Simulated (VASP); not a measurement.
Set up this calculation in VASP 6.6.1, as the native input.

| Item | Value |
| --- | --- |
| Task | single point |
| Functional | PBE |
| Potentials or basis | VASP PAW PBE potentials, release 64 (Ti_sv, Al, F) |
| Cutoff | 520 eV |
| k mesh | 4 × 4 × 6 |
| Occupations | gaussian, width 0.1 eV |
| Spin | collinear spin |
| Starting moments | [1.0, 0.0, 0.0] μB |
| Dipole correction | no |
| Further INCAR settings | ALGO = Normal; EDIFF = 1e-07; NBANDS = 22 |

The structure of TiAlF lies in POSCAR:

```
TiAlF
1.0
    3.3273457272      0.0000000000      0.0000000000
    0.0000000000      3.3273457272      0.0000000000
    0.0000000000      0.0000000000      4.1810683742
Ti Al F
1 1 1
Direct
    0.5000000000      0.5000000000      0.5000000000
    0.0000000000      0.0000000000      0.0000000000
    0.5000000000      0.5000000000      0.0000000000
```

The cell was generated, and may not be a known phase.

One way to write it, as run:

INCAR

```
SYSTEM = TiAlF
PREC = Accurate
ENCUT = 520
EDIFF = 1E-7
ISMEAR = 0
SIGMA = 0.1
LREAL = .False.
LASPH = .True.
NELM = 150
ALGO = Normal
ISIF = 2
LWAVE = .False.
LCHARG = .True.
ISPIN = 2
MAGMOM = 1 0 0
LORBIT = 11
LMAXMIX = 4
GGA = PE
LELF = .True.
LVHAR = .True.
NBANDS = 22
```

KPOINTS

```
Automatic mesh
0
Gamma
  4 4 6
  0 0 0
```

Potentials or basis: VASP PAW PBE potentials, release 64 (Ti_sv, Al, F).

Launch:

```sh
$ cat potpaw_PBE.64/Ti_sv/POTCAR potpaw_PBE.64/Al/POTCAR potpaw_PBE.64/F/POTCAR > POTCAR
$ mpirun -np 1 vasp_std > vasp.out
```

It gave:

The pressure is 0.2 GPa, the net moment is 0.44 μB per cell and the site moments are Ti +0.36; Al -0.01; F +0.01 μB. The valence electrons inside the program's atomic spheres are Ti 10.09; Al 0.74; F 6.11.

Caveat: the k points lie up to 0.47 Å⁻¹ apart; a moment this small can come from the mesh or the smearing.

Run time: 2 min on 1 thread of Intel Xeon 8259CL (shared host), peak memory 0.2 GiB.
